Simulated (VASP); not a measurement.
A run of VASP 6.6.1 is set up as follows.

The input INCAR:

```
ALGO     = Normal         # electronic algorithm
EDIFF    = 1E-6           # SCF threshold, eV
ENCUT    = 520            # plane-wave cutoff, eV
GGA      = PE             # functional
GGA_COMPAT= F            
ISIF     = 2              # what is computed and relaxed
ISMEAR   = 0              # smearing method
IVDW     = 12             # dispersion correction
LASPH    = T              # aspherical terms in the spheres
LCHARG   = F              # write CHGCAR
LREAL    = Auto         
LWAVE    = F              # write WAVECAR
NBANDS   = 180            # bands
NELM     = 120            # most SCF steps
PREC     = Accurate       # precision mode
SIGMA    = 0.05           # smearing width, eV
```

The input KPOINTS:

```
k-points
0
Gamma
  2 2 2
```

Contents of POSCAR:

```
Ba7Ti8O24
1.0
    8.0708400000      0.0000000000      0.0000000000
    0.0000000000      8.0708400000      0.0000000000
    0.0000000000      0.0000000000      8.0708400000
Ba Ti O
7 8 24
Direct
    0.0000000000      0.0000000000      0.0000000000
    0.5000000000      0.0000000000      0.5000000000
    0.0000000000      0.5000000000      0.0000000000
    0.0000000000      0.5000000000      0.5000000000
    0.5000000000      0.0000000000      0.0000000000
    0.5000000000      0.5000000000      0.0000000000
    0.5000000000      0.5000000000      0.5000000000
    0.2446376090      0.2446376090      0.2553623910
    0.2446376090      0.2446376090      0.7446376090
    0.2446376090      0.7553623910      0.2553623910
    0.2446376090      0.7553623910      0.7446376090
    0.7553623910      0.2446376090      0.2553623910
    0.7553623910      0.2446376090      0.7446376090
    0.7553623910      0.7553623910      0.2553623910
    0.7553623910      0.7553623910      0.7446376090
    0.2492352717      0.2492352717      0.0000000000
    0.0000000000      0.2530855524      0.2469144476
    0.2530855524      0.0000000000      0.2469144476
    0.2530855524      0.2530855524      0.5000000000
    0.0000000000      0.2530855524      0.7530855524
    0.2530855524      0.0000000000      0.7530855524
    0.2492352717      0.7507647283      0.0000000000
    0.0000000000      0.7469144476      0.2469144476
    0.2492352717      0.5000000000      0.2507647283
    0.2530855524      0.7469144476      0.5000000000
    0.0000000000      0.7469144476      0.7530855524
    0.2492352717      0.5000000000      0.7492352717
    0.7507647283      0.2492352717      0.0000000000
    0.5000000000      0.2492352717      0.2507647283
    0.7469144476      0.0000000000      0.2469144476
    0.7469144476      0.2530855524      0.5000000000
    0.5000000000      0.2492352717      0.7492352717
    0.7469144476      0.0000000000      0.7530855524
    0.7507647283      0.7507647283      0.0000000000
    0.5000000000      0.7507647283      0.2507647283
    0.7507647283      0.5000000000      0.2507647283
    0.7469144476      0.7469144476      0.5000000000
    0.5000000000      0.7507647283      0.7492352717
    0.7507647283      0.5000000000      0.7492352717
```

Potentials or basis: VASP PAW PBE potentials, release 64 (Ba_sv, Ti_sv, O).

Launch:

```bash
$ cat potpaw_PBE.64/Ba_sv/POTCAR potpaw_PBE.64/Ti_sv/POTCAR potpaw_PBE.64/O/POTCAR > POTCAR
$ mpirun -np 1 vasp_std > vasp.out
```

Problem. What does it give for the band gap on the k mesh?

Solution. Zero (bands 155 and 156 overlap by 0.49 eV).

Problem. Predict the largest force.

Solution. 0.038 eV/Å.

Problem. What does it give for the pressure?

Solution. -4.8 GPa.

Forces in eV/Å, atoms in the order of the input:
```
Ba   0.000  0.000  0.000
Ba   0.000  0.000  0.000
Ba   0.000  0.000  0.000
Ba   0.000  0.000  0.000
Ba   0.000  0.000  0.000
Ba   0.000  0.000  0.000
Ba   0.000  0.000  0.000
Ti   0.015  0.015 -0.015
Ti   0.015  0.015  0.015
Ti   0.015 -0.015 -0.015
Ti   0.015 -0.015  0.015
Ti  -0.015  0.015 -0.015
Ti  -0.015  0.015  0.015
Ti  -0.015 -0.015 -0.015
Ti  -0.015 -0.015  0.015
O   -0.006 -0.006  0.000
O    0.000 -0.027  0.027
O   -0.027  0.000  0.027
O   -0.027 -0.027  0.000
O    0.000 -0.027 -0.027
O   -0.027  0.000 -0.027
O   -0.006  0.006  0.000
O    0.000  0.027  0.027
O   -0.006  0.000  0.006
O   -0.027  0.027  0.000
O    0.000  0.027 -0.027
O   -0.006  0.000 -0.006
O    0.006 -0.006  0.000
O    0.000 -0.006  0.006
O    0.027  0.000  0.027
O    0.027 -0.027  0.000
O    0.000 -0.006 -0.006
O    0.027  0.000 -0.027
O    0.006  0.006  0.000
O    0.000  0.006  0.006
O    0.006  0.000  0.006
O    0.027  0.027  0.000
O    0.000  0.006 -0.006
O    0.006  0.000 -0.006
```

Caveat: the k points lie up to 0.39 Å⁻¹ apart; spin-orbit coupling is left out, which moves the levels of the heavy elements; semilocal functionals often make such compounds metallic where correlation or magnetic order opens a gap, which also shifts bond lengths.

The PBE+D3(BJ) single point behind this (39 atoms in its input) took 11 min (wall time) on one MPI rank of Intel Xeon Platinum 8488C (Sapphire Rapids). The host was shared with other jobs.
